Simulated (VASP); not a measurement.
Runs of VASP 6.6.1 on RaF2. The structure is that of space group Fm-3m (No. 225), or close to it. The cells are those of the table. 

```tsv
task	level	potentials or basis	spin	cell	k mesh	cutoff (eV)	smearing	dipole correction	gap on the mesh (eV)	pressure (GPa)
relaxation of cell and atoms	PBE+D3(BJ)	VASP PAW PBE potentials, release 64 (Ra_sv, F)	off	relaxed from a = 4.503 Å, angles 60.0°, 3 atoms	7 × 7 × 7	600	fermi-dirac 0.05 eV	no	(a)	0.0
single point	PBE+D3(BJ)	VASP PAW PBE potentials, release 64 (Ra_sv, F)	off	a = 4.529 Å, angles 60.0°, 3 atoms	7 × 7 × 7	600	fermi-dirac 0.05 eV	no	6.01	-0.2
single point	PBE	VASP PAW PBE potentials, release 64 (Ra_sv, F)	non-collinear, zero start, SOC	a = 4.503 Å, angles 60.0°, 3 atoms	7 × 7 × 7	600	tetrahedron	no	-	(b)
single point	r2SCAN	VASP PAW PBE potentials, release 64 (Ra_sv, F_h)	off	a = 4.503 Å, angles 60.0°, 3 atoms	11 × 11 × 11	1400	gaussian 0.02 eV	-	6.65	0.5
```

**Question.** Fill in the values left out.

**Answer.** (a) 6.03; (b) 1.7.

Caveats: spin-orbit coupling is left out, which moves the levels of the heavy elements (at least some runs); an odd mesh through Γ misses points on the zone boundary, where band edges can lie (at least some runs); the PAW data sets were made with another functional, which shifts forces and pressure a little (at least some runs).

A k mesh can miss the band edges, and rows without SOC leave out spin-orbit coupling on Ra.

Wall times with 3 atoms in the input: PBE+D3(BJ) single point, 43 s; PBE+D3(BJ) cell relaxation, 63 s; PBE single point with spin-orbit coupling, 4.6 min; r2SCAN single point, 33 min. They ran on one MPI rank of various AMD EPYC and Intel Xeon processors. Launch command of the longest: `mpirun -np 1 vasp_std > vasp.out`. This isn't a like-for-like benchmark. The hosts were shared with other jobs.
